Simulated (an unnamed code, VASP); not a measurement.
Ti2W3C5: VASP beside the unnamed code

```xyz
10
Lattice="-1.5420 1.5420 10.8697 1.5420 -1.5420 10.8697 1.5420 1.5420 -10.8697" Properties=species:S:1:pos:R:3 pbc="T T T"
Ti    0.0000    0.0000   17.3591
Ti    0.0000    0.0000    4.3802
W     0.0000    0.0000    0.0000
W     0.0000    0.0000    8.6311
W     0.0000    0.0000   13.1082
C     0.0000    0.0000   19.5277
C     0.0000    0.0000    6.5244
C     0.0000    0.0000   15.2149
C     0.0000    0.0000    2.2116
C     0.0000    0.0000   10.8697
```

Alike in both runs: functional PBE; k mesh 8 × 8 × 8; occupations gaussian, width 0.1 eV; no spin polarisation.

The unnamed code relaxed the structure, and its values are those at the end. VASP's run is a single point on that final structure, the one shown.

|  | VASP | unnamed code |
| --- | --- | --- |
| version | VASP 6.6.1 | unnamed code |
| potentials or method | VASP PAW PBE potentials, release 64 (Ti_sv, W_sv, C) | scalar-relativistic, plane waves, PAW |
| plane-wave cutoff (eV) | 800 | 420 |
| valence electrons in the cell | 86 | 86 |

|  | VASP | unnamed code | unnamed code less VASP |
| --- | --- | --- | --- |
| gap on the k mesh at the Fermi level (eV) | none | none | - |
| pressure (GPa) | 0.4 | -0.2 | -0.57 |
| rms of the force components (eV/Å) | 0.007 | 0.006 | -0.0010 |

A gap of «none» marks a metal or a gap that the smearing closes.

The k mesh is coarse, so the values compare programs but aren't converged. Spin-orbit coupling is off throughout.

Run times:

- unnamed code: 116 s of wall time on 4 threads of an Intel Xeon at 2.5 GHz (Skylake/Cascade Lake), started by `dft run input.yaml --threads 4 --pin off --max-ram 8192MiB --backend cpu --events-out ev --progress --plain --runs-dir out`.

Each time is that of a single run on a shared host, so it is rough. The unnamed code's time covers its whole relaxation, of 7 steps. The unnamed code was a development build.
